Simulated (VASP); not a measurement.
Input of a VASP 6.6.1 run:

File INCAR:

```
PREC = Accurate
ENCUT = 600
EDIFF = 1E-7
ISMEAR = 0
SIGMA = 0.1
LREAL = False
LASPH = True
NELM = 120
ALGO = Normal
ISIF = 3
LWAVE = False
LCHARG = False
GGA = PE
IBRION = 2
NSW = 90
EDIFFG = -0.04
GGA_COMPAT = False
NELMIN = 4
```

Contents of KPOINTS:

```
Automatic mesh
0
Gamma
  6 6 4
```

Contents of POSCAR:

```
NaOs2
1.0
    3.2297716400      0.0000000000      0.0000000000
   -1.6148858200      2.7970642900      0.0000000000
    0.0000000000      0.0000000000      7.2813248700
Na Os
1 2
Direct
    0.0000000000      0.0000000000      0.5000000000
    0.3333333300      0.6666666700      0.8636136000
    0.6666666700      0.3333333300      0.1363864000
```

Potentials or basis: VASP PAW PBE potentials, release 64 (Na_pv, Os).

Launch:

```console
$ cat potpaw_PBE.64/Na_pv/POTCAR potpaw_PBE.64/Os/POTCAR > POTCAR
$ mpirun -np 1 vasp_std > vasp.out
```

What does it give for the relaxed volume?

16.62 Å³/atom.

Estimate the band gap on the k mesh.

zero (an odd number of electrons rules out a gap without spin polarisation).

What does it give for the space group after relaxing (to 0.1 Å)?

P-3m1 (No. 164).

Estimate the relaxed cell.

a = 2.757 Å, b = 2.757 Å, c = 7.575 Å, α = 90.00°, β = 90.00°, γ = 120.00°.

Forces on the atoms (eV/Å):
```
Na   0.000  0.000  0.000
Os   0.000  0.000 -0.017
Os   0.000  0.000  0.017
```

Caveat: the k points lie up to 0.44 Å⁻¹ apart in the final cell, too coarse for converged energies and pressures of a metal; the volume moved by over 15 % at a fixed basis, so the end points are rough; spin-orbit coupling is left out, which moves the levels of the heavy elements.

Cost: the PBE cell relaxation behind this (3 atoms in its input) took 5.9 min of wall time on one MPI rank of Intel Xeon 8481C. The host was shared with other jobs.
